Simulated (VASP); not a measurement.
# ScAl2N3 (P3m1) in VASP: further runs

ScAl2N3 is run at these levels: PBE; tasks: single point.

All numbers are computed with VASP 6.6.1; they aren't measurements. Logs are shortened: lines on timing, memory, paths and dates and some standing lists are left out, and cuts for length are marked.

## Step 1: The cell of the first run

The structure is trigonal, space group P3m1 (No. 156). The conventional cell has a = 3.086 Å, b = 3.086 Å, c = 8.181 Å, α = 90.00°, β = 90.00°, γ = 120.00°. Sc (site symmetry 3m) has 4 N at 2.03 to 2.09 Å within 2.7 Å. Within 2.5 Å of Al (site symmetry 3m) lie 3 N at 1.91 Å. Within 2.6 Å of Al (site symmetry 3m) lie 6 N at 1.98 to 2.50 Å. Within 2.7 Å of N (site symmetry 3m) lie 3 Sc at 2.03 Å and 3 Al at 2.50 Å and 1 N at 2.62 Å. Within 2.6 Å of N (site symmetry 3m) lie 6 Al at 1.98 to 2.54 Å. N (site symmetry 3m) has 3 Al at 1.91 Å and 1 Sc at 2.09 Å within 2.5 Å.

## Step 2: Single point, PBE

Contents of INCAR:

```
SYSTEM = ScAl2N3
PREC = Accurate
ENCUT = 600
EDIFF = 1E-6
ISMEAR = 0
SIGMA = 0.15
LREAL = .False.
LASPH = .True.
NELM = 120
ALGO = Normal
ISIF = 2
LWAVE = .False.
LCHARG = .False.
GGA = PE
NBANDS = 25
GGA_COMPAT = .False.
```

Contents of KPOINTS:

```
Automatic mesh
0
Gamma
  4 4 2
  0 0 0
```

Contents of POSCAR:

```
ScAl2N3
1.0
    3.0862077595      0.0000000000      0.0000000000
   -1.5431038798      2.6727343211      0.0000000000
    0.0000000000      0.0000000000      8.1813201285
Sc Al N
1 2 3
Direct
    0.0000000000      0.0000000000      0.5492923859
    0.3333333333      0.6666666667      0.8896137661
    0.3333333333      0.6666666667      0.2152616701
    0.6666666667      0.3333333333      0.4302892006
    0.6666666667      0.3333333333      0.1106242927
    0.0000000000      0.0000000000      0.8049176545
```

Potentials or basis: VASP PAW PBE potentials, release 64 (Sc_sv, Al, N).

Command:

```bash
cat potpaw_PBE.64/Sc_sv/POTCAR potpaw_PBE.64/Al/POTCAR potpaw_PBE.64/N/POTCAR > POTCAR
mpirun -np 1 vasp_std > vasp.out
```

OUTCAR:

```text
SYSTEM = ScAl2N3
   PREC = Accurate
   ENCUT = 600
   EDIFF = 1E-6
   ISMEAR = 0
   LREAL = .False.
   LASPH = .True.
   NELM = 120
   ISIF = 2
   GGA = PE

 ion  position               nearest neighbor table
   1  0.000  0.000  0.549-   4 2.03   4 2.03   4 2.03   6 2.09   3 3.26   3 3.26   3 3.26   2 3.31
                             2 3.31   2 3.31
   2  0.333  0.667  0.890-   6 1.91   6 1.91   6 1.91   5 2.54   5 2.54   5 2.54   3 2.66   1 3.31
                             1 3.31   1 3.31
   3  0.333  0.667  0.215-   5 1.98   5 1.98   5 1.98   4 2.50   4 2.50   4 2.50   2 2.66   1 3.26
                             1 3.26   1 3.26
   4  0.667  0.333  0.430-   1 2.03   1 2.03   1 2.03   3 2.50   3 2.50   3 2.50
   5  0.667  0.333  0.111-   3 1.98   3 1.98   3 1.98   2 2.54   2 2.54   2 2.54
   6  0.000  0.000  0.805-   2 1.91   2 1.91   2 1.91   1 2.09

  LATTYP: Found a hexagonal cell.
 ALAT       =     3.0862077595
 C/A-ratio  =     2.6509298032

  Lattice vectors:

 A1 = (   3.0862077595,   0.0000000000,   0.0000000000)
 A2 = (  -1.5431038798,   2.6727343211,   0.0000000000)
 A3 = (   0.0000000000,   0.0000000000,   8.1813201285)

Analysis of symmetry for initial positions (statically):
=====================================================================
 Subroutine PRICEL returns:
 Original cell was already a primitive cell.

 Routine SETGRP: Setting up the symmetry group for a
 hexagonal supercell.

 Subroutine GETGRP returns: Found  6 space group operations
 (whereof  6 operations were pure point group operations)
 out of a pool of 24 trial point group operations.

The static configuration has the point symmetry C_3v.

Analysis of symmetry for dynamics (positions and initial velocities):
=====================================================================
 Subroutine PRICEL returns:
 Original cell was already a primitive cell.

 Routine SETGRP: Setting up the symmetry group for a
 hexagonal supercell.

 Subroutine GETGRP returns: Found  6 space group operations
 (whereof  6 operations were pure point group operations)
 out of a pool of 24 trial point group operations.

The dynamic configuration has the point symmetry C_3v.

 Subroutine INISYM returns: Found  6 space group operations
 (whereof  6 operations are pure point group operations),
 and found     1 'primitive' translations

----------------------------------------------------------------------------------------

                                     Primitive cell

  volume of cell :      67.4845

  direct lattice vectors                    reciprocal lattice vectors
     3.086207760  0.000000000  0.000000000     0.324022256  0.187074337  0.000000000
    -1.543103880  2.672734321  0.000000000     0.000000000  0.374148673  0.000000000
     0.000000000  0.000000000  8.181320128     0.000000000  0.000000000  0.122229663

  length of vectors
     3.086207760  3.086207760  8.181320128     0.374148673  0.374148673  0.122229663

  position of ions in fractional coordinates (direct lattice)
     0.000000000  0.000000000  0.549292386
     0.333333333  0.666666667  0.889613766
     0.333333333  0.666666667  0.215261670
     0.666666667  0.333333333  0.430289201
     0.666666667  0.333333333  0.110624293
     0.000000000  0.000000000  0.804917655

  ion indices of the primitive-cell ions
   primitive index   ion index
                 1           1
                 2           2
                 3           3
                 4           4
                 5           5
                 6           6

----------------------------------------------------------------------------------------

 KPOINTS: Automatic mesh

Automatic generation of k-mesh.
 Grid dimensions read from file:
 generate k-points for:    4    4    2

 Generating k-lattice:

  Cartesian coordinates                     Fractional coordinates (reciprocal lattice)
     0.081005564  0.046768584  0.000000000     0.250000000  0.000000000  0.000000000
     0.000000000  0.093537168  0.000000000     0.000000000  0.250000000  0.000000000
     0.000000000  0.000000000  0.061114831     0.000000000  0.000000000  0.500000000

  Length of vectors
     0.093537168  0.093537168  0.061114831

  Shift w.r.t. Gamma in fractional coordinates (k-lattice)
     0.000000000  0.000000000  0.000000000

 Subroutine IBZKPT returns following result:
 ===========================================

 Found      8 irreducible k-points:

 Following reciprocal coordinates:
            Coordinates               Weight
  0.000000  0.000000  0.000000      1.000000
  0.250000  0.000000  0.000000      6.000000
  0.500000  0.000000  0.000000      3.000000
  0.250000  0.250000  0.000000      6.000000
  0.000000  0.000000  0.500000      1.000000
  0.250000  0.000000  0.500000      6.000000
  0.500000  0.000000  0.500000      3.000000
  0.250000  0.250000  0.500000      6.000000
   k-points           NKPTS =      8   k-points in BZ     NKDIM =      8   number of bands    NBANDS=     25
   number of dos      NEDOS =    301   number of ions     NIONS =      6
   total plane-waves  NPLWV =  54880
   dimension x,y,z NGX =    28 NGY =   28 NGZ =   70
   dimension x,y,z NGXF=    56 NGYF=   56 NGZF=  140
   ions per type =               1   2   3
   NGX,Y,Z   is equivalent  to a cutoff of  15.08, 15.08, 14.22 a.u.
   NGXF,Y,Z  is equivalent  to a cutoff of  30.17, 30.17, 28.45 a.u.
 SYSTEM =  ScAl2N3
   PREC   = accura    normal or accurate (medium, high low for compatibility)
   ISTART =      0    job   : 0-new  1-cont  2-samecut
   ICHARG =      2    charge: 1-file 2-atom 10-const
   ISPIN  =      1    spin polarized calculation?
   LNONCOLLINEAR =      F non collinear calculations
   LSORBIT =      F    spin-orbit coupling
   LASPH  =      T    aspherical Exc in radial PAW
   ENCUT  =  600.0 eV  44.10 Ry    6.64 a.u.   6.16  6.16 16.34*2*pi/ulx,y,z
   NELM   =    120;   NELMIN=  2; NELMDL= -5     # of ELM steps
   EDIFF  = 0.1E-05   stopping-criterion for ELM
   LREAL  =      F    real-space projection
   EDIFFG = 0.1E-04   stopping-criterion for IOM
   NSW    =      0    number of steps for IOM
   IBRION =     -1    ionic relax: 0-MD 1-quasi-New 2-CG
   NFREE  =      0    steps in history (QN), initial steepest desc. (CG)
   ISIF   =      2    stress and relaxation
   ISYM   =      2    0-nonsym 1-usesym 2-fastsym
   POTIM  = 0.5000    time-step for ionic-motion
   TEBEG  =    0.0;   TEEND  =   0.0 temperature during run
   PSTRESS=    0.0 pullay stress
   NELECT =      32.0000    total number of electrons
   NUPDOWN=      -1.0000    fix difference up-down
   EMIN   =  10.00;   EMAX   =-10.00  energy-range for DOS
   EFERMI =   0.00;   METHOD = LEGACY
   ISMEAR =     0;   SIGMA  =   0.15  broadening in eV -4-tet -1-fermi 0-gaus
   EFERMI_NEDOS =   21; number of points for ismear=-14 and -15
   IALGO  =     38    algorithm
   IMIX   =      4    mixing-type and parameters
     AMIX     =   0.40;   BMIX     =  1.00
     AMIX_MAG =   1.60;   BMIX_MAG =  1.00
  volume/ion in A,a.u.               =      11.25        75.90
  Fermi-wavevector in a.u.,A,eV,Ry     =   1.276606  2.412435 22.173709  1.629722
  Thomas-Fermi vector in A             =   2.409252
   LORBIT       =      0    0 simple, 1 ext, 2 COOP (PROOUT), +10 PAW based schemes
   GGA     = PE    functional components
   LHFCALC =     F    Hartree Fock is set to
   AEXX    =    0.0000 exact exchange contribution
   IVDW    =     0    specifies the selected vdW correction
   LEPSILON=     F    determine dielectric tensor
   LRPA    =     F    only Hartree local field effects (RPA)
 non-spin polarized calculation
 Gauss-broadening in eV      SIGMA  =   0.15
  energy-cutoff  :      600.00
  volume of cell :       67.48
 maximum number of plane-waves:      2289
 NGX is ok and might be reduce to    28
   NGX = 13   NGY = 13   NGZ = 33

 number of electron      31.9999998 magnetization

 Free energy of the ion-electron system (eV)
  ---------------------------------------------------
  ext. energy  EPLUGINS =         0.00000000
  ---------------------------------------------------
  free energy    TOTEN  =       -44.14166667 eV

  energy without entropy =      -44.14166667  energy(sigma->0) =      -44.14166667

 E-fermi :   6.7388     XC(G=0): -11.0926

 val. band max:        5.9377050883   @ k =   0.2500   0.2500   0.5000
 cond. band min:       7.9555143153   @ k =   0.2500   0.2500   0.5000
 fundamental gap:      2.0178092270
 Fermi energy:         6.7388180530

 k-point     1 :       0.0000    0.0000    0.0000
  band No.  band energies     occupation
      1     -41.7335      2.00000
      2     -20.4783      2.00000
      3     -20.2367      2.00000
      4     -20.2367      2.00000
      5      -8.9871      2.00000
      6      -7.7446      2.00000
[... 17 lines left out ...]
     24      13.1547      0.00000
     25      15.0114      0.00000

 k-point     2 :       0.2500    0.0000    0.0000
  band No.  band energies     occupation
      1     -41.6846      2.00000
      2     -20.6296      2.00000
      3     -20.3816      2.00000
      4     -20.3128      2.00000
      5      -8.2216      2.00000
      6      -7.2180      2.00000
[... 17 lines left out ...]
     24      13.5346      0.00000
     25      14.6464      0.00000

 k-point     3 :       0.5000    0.0000    0.0000
  band No.  band energies     occupation
      1     -41.6351      2.00000
      2     -20.9679      2.00000
      3     -20.3875      2.00000
      4     -20.3158      2.00000
      5      -7.1457      2.00000
      6      -6.6110      2.00000
[... 104 lines left out ...]
 k-point     7 :       0.5000    0.0000    0.5000
  band No.  band energies     occupation
      1     -41.6351      2.00000
      2     -20.9679      2.00000
      3     -20.3875      2.00000
      4     -20.3158      2.00000
      5      -7.1079      2.00000
      6      -6.7037      2.00000
[... 17 lines left out ...]
     24      13.0653      0.00000
     25      13.8763      0.00000

 k-point     8 :       0.2500    0.2500    0.5000
  band No.  band energies     occupation
      1     -41.6351      2.00000
      2     -20.8415      2.00000
      3     -20.5264      2.00000
      4     -20.3143      2.00000
      5      -7.1511      2.00000
      6      -6.7231      2.00000
[... 17 lines left out ...]
     24      13.7613      0.00000
     25      15.0883      0.00000

------------------------ aborting loop because EDIFF is reached ----------------------------------------

  FORCE on cell =-STRESS in cart. coord.  units (eV):
  Direction    XX          YY          ZZ          XY          YZ          ZX
  --------------------------------------------------------------------------------------
  -------------------------------------------------------------------------------------
  Total        0.1431665      0.1431665      0.1050233     -0.0000000      0.0000000      0.0000000
  in kB        3.3989714      3.3989714      2.4933990     -0.0000000      0.0000000      0.0000000
  external PRESSURE =       3.0971139 kB  Pullay stress =       0.0000000 kB

 VOLUME and BASIS-vectors are now :
 -----------------------------------------------------------------------------
  energy-cutoff  :      600.00
  volume of cell :       67.48
      direct lattice vectors                 reciprocal lattice vectors
     3.086207760  0.000000000  0.000000000     0.324022256  0.187074337  0.000000000
    -1.543103880  2.672734321  0.000000000     0.000000000  0.374148673  0.000000000
     0.000000000  0.000000000  8.181320128     0.000000000  0.000000000  0.122229663

 POSITION                                       TOTAL-FORCE (eV/Angst)
 -----------------------------------------------------------------------------------
      0.00000      0.00000      4.49394         0.000000      0.000000      0.019556
     -0.00000      1.78182      7.27822         0.000000      0.000000     -0.038087
     -0.00000      1.78182      1.76112         0.000000      0.000000     -0.027681
      1.54310      0.89091      3.52033        -0.000000      0.000000     -0.129496
      1.54310      0.89091      0.90505        -0.000000     -0.000000      0.048072
      0.00000      0.00000      6.58529         0.000000      0.000000      0.127636
 -----------------------------------------------------------------------------------
    total drift:                               -0.000000      0.000000     -0.000896

  FREE ENERGIE OF THE ION-ELECTRON SYSTEM (eV)
  ---------------------------------------------------
  free  energy   TOTEN  =       -44.1416666729 eV

  energy  without entropy=      -44.1416666729  energy(sigma->0) =      -44.14166667
```

It took 15 s on 1 thread of AMD EPYC 9R45 (Zen 5), shared host; peak memory 0.19 GiB.

Results:

```
Free energy            : -44.1417 eV
Pressure               : 0.3 GPa
Largest force          : 0.129 eV/Å
Band gap on the k mesh : 2.02 eV, direct
```

Forces in eV/Å, atoms in the order of the input:
```
Sc   0.000  0.000  0.020
Al   0.000  0.000 -0.038
Al   0.000  0.000 -0.028
N    0.000  0.000 -0.129
N    0.000  0.000  0.048
N    0.000  0.000  0.128
```

Levels at points of the mesh, in eV from the valence-band top:
```tsv
k point	band 13	band 14	band 15	band 16	band 17	band 18	band 19	band 20
(0.00, 0.00, 0.00)	-0.54	-0.54	-0.19	-0.19	2.16	4.25	4.25	4.57
(0.50, 0.00, 0.00)	-1.72	-1.35	-0.78	-0.66	2.41	2.85	4.47	5.20
(0.00, 0.00, 0.50)	-0.50	-0.50	-0.23	-0.23	2.86	4.13	4.25	4.25
(0.50, 0.00, 0.50)	-1.66	-1.27	-1.05	-0.45	2.25	3.19	3.86	5.35
```

Caveat: the k points lie up to 0.59 Å⁻¹ apart. A k mesh can miss the band edges.

## Step 3: Single point, PBE

This run uses another cell than the first one, of 11.49 Å³/atom, 1.021 times its volume.

Contents of INCAR:

```
SYSTEM = ScAl2N3
PREC     = Accurate       ! precision mode
ENCUT    = 600            ! plane-wave cutoff, eV
EDIFF    = 1E-6           ! SCF threshold, eV
ISMEAR   = 0              ! smearing method
SIGMA    = 0.15           ! smearing width, eV
LREAL    = .FALSE.        ! projectors in reciprocal space
LASPH    = .TRUE.         ! aspherical terms in the spheres
NELM     = 120            ! most SCF steps
ALGO     = Normal         ! electronic algorithm
ISIF     = 2              ! what is computed and relaxed
LWAVE    = .FALSE.        ! write WAVECAR
LCHARG   = .FALSE.        ! write CHGCAR
GGA      = PE             ! functional
NBANDS   = 25             ! bands
GGA_COMPAT= .FALSE.
```

Contents of KPOINTS:

```
Automatic mesh
0
G
  4 4 2
  0 0 0
```

Contents of POSCAR:

```
ScAl2N3
1.0
    3.1565415537      0.0000000000      0.0000000000
   -1.5782707769      2.7336451736      0.0000000000
    0.0000000000      0.0000000000      7.9882101848
Sc Al N
1 2 3
Direct
    0.0000000000      0.0000000000      0.2248216280
    0.6666666667      0.3333333333      0.5696617640
    0.0000000000      0.0000000000      0.8861372382
    0.6666666667      0.3333333333      0.3370860818
    0.0000000000      0.0000000000      0.6505796197
    0.3333333333      0.6666666667     -0.0182863317
```

Potentials or basis: VASP PAW PBE potentials, release 64 (Sc_sv, Al, N).

Command:

```bash
cat potpaw_PBE.64/Sc_sv/POTCAR potpaw_PBE.64/Al/POTCAR potpaw_PBE.64/N/POTCAR > POTCAR
mpirun -np 1 vasp_std > vasp.out
```

OUTCAR:

```text
SYSTEM = ScAl2N3
   PREC = Accurate
   ENCUT = 600
   EDIFF = 1E-6
   ISMEAR = 0
   LREAL = .FALSE.
   LASPH = .TRUE.
   NELM = 120
   ISIF = 2
   GGA = PE

 ion  position               nearest neighbor table
   1  0.000  0.000  0.225-   4 2.03   4 2.03   4 2.03   3 2.71   2 3.30   2 3.30   2 3.30
   2  0.667  0.333  0.570-   4 1.86   5 1.93   5 1.93   5 1.93   3 3.12   3 3.12   3 3.12   1 3.30
                             1 3.30   1 3.30
   3  0.000  0.000  0.886-   5 1.88   6 1.98   6 1.98   6 1.98   1 2.71   2 3.12   2 3.12   2 3.12

   4  0.667  0.333  0.337-   2 1.86   1 2.03   1 2.03   1 2.03
   5  0.000  0.000  0.651-   3 1.88   2 1.93   2 1.93   2 1.93
   6  0.333  0.667  0.982-   3 1.98   3 1.98   3 1.98

  LATTYP: Found a hexagonal cell.
[... 412 lines left out ...]
  Total        0.0147750      0.0147750      0.1634294     -0.0000000      0.0000000     -0.0000000
  in kB        0.3434268      0.3434268      3.7987228     -0.0000000      0.0000000     -0.0000000
  external PRESSURE =       1.4951921 kB  Pullay stress =       0.0000000 kB

 VOLUME and BASIS-vectors are now :
 -----------------------------------------------------------------------------
  energy-cutoff  :      600.00
  volume of cell :       68.93
      direct lattice vectors                 reciprocal lattice vectors
     3.156541554  0.000000000  0.000000000     0.316802419  0.182905962  0.000000000
    -1.578270777  2.733645174  0.000000000     0.000000000  0.365811924  0.000000000
     0.000000000  0.000000000  7.988210185     0.000000000  0.000000000  0.125184488

 POSITION                                       TOTAL-FORCE (eV/Angst)
 -----------------------------------------------------------------------------------
      0.00000      0.00000      1.79592        -0.000000      0.000000     -0.087243
      1.57827      0.91122      4.55058        -0.000000      0.000000      0.006285
      0.00000      0.00000      7.07865        -0.000000      0.000000      0.001982
      1.57827      0.91122      2.69271        -0.000000      0.000000      0.106240
      0.00000      0.00000      5.19697        -0.000000     -0.000000      0.000914
     -0.00000      1.82243      7.84214         0.000000     -0.000000     -0.028177
 -----------------------------------------------------------------------------------
    total drift:                                0.000000     -0.000000     -0.000247

  FREE ENERGIE OF THE ION-ELECTRON SYSTEM (eV)
  ---------------------------------------------------
  free  energy   TOTEN  =       -46.7380879139 eV

  energy  without entropy=      -46.7380879139  energy(sigma->0) =      -46.73808791
```

It took 14 s on 1 thread of AMD EPYC 9R45 (Zen 5), shared host; peak memory 0.18 GiB.

Results:

```
Free energy            : -46.7381 eV
Pressure               : 0.1 GPa
Largest force          : 0.106 eV/Å
Band gap on the k mesh : 3.27 eV, indirect (least direct gap 3.52 eV)
```

Forces in eV/Å, atoms in the order of the input:
```
Sc   0.000  0.000 -0.087
Al   0.000  0.000  0.006
Al   0.000  0.000  0.002
N    0.000  0.000  0.106
N    0.000  0.000  0.001
N    0.000  0.000 -0.028
```

Stress tensor (GPa, compression positive):
```
0.03 0.00 0.00
0.00 0.03 0.00
0.00 0.00 0.38
```

Caveat: the k points lie up to 0.57 Å⁻¹ apart.
